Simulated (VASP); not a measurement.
The system is Ta.

```
Ta
1.0
    -1.65128    1.65128    1.65128
     1.65128   -1.65128    1.65128
     1.65128    1.65128   -1.65128
Ta
1
Direct
  0.00000 0.00000 0.00000
```

Base run:

| Item | Value |
| --- | --- |
| Program | VASP 6.6.1 |
| Functional | PBE |
| Potentials or basis | VASP PAW PBE potentials, release 64 (Ta_pv) |
| Cutoff | 500 eV |
| k mesh | 13 × 13 × 13 |
| Occupations | gaussian, width 0.25 eV |
| Spin | no spin polarisation |

Its results: band gap on the k mesh zero (an odd number of electrons rules out a gap without spin polarisation); pressure 3.5 GPa.

Problem. The run is repeated on the same cell with these changes: occupations from gaussian, width 0.25 eV to gaussian, width 0.025 eV. What comes out?

Solution. Band gap on the k mesh zero (an odd number of electrons rules out a gap without spin polarisation); pressure 4.1 GPa.

Caveats: the cell stands under pressure; spin-orbit coupling is left out, which moves the levels of the heavy elements; so wide a smearing shifts energies and pressures (at least some runs).

Of two timed runs behind this (PBE single point), the shorter took 9.2 s of wall time and the longer 10 s, on one MPI rank of Intel Xeon 8259CL. Launch command: `mpirun -np 1 vasp_std > vasp.out`. The hosts were shared with other jobs.
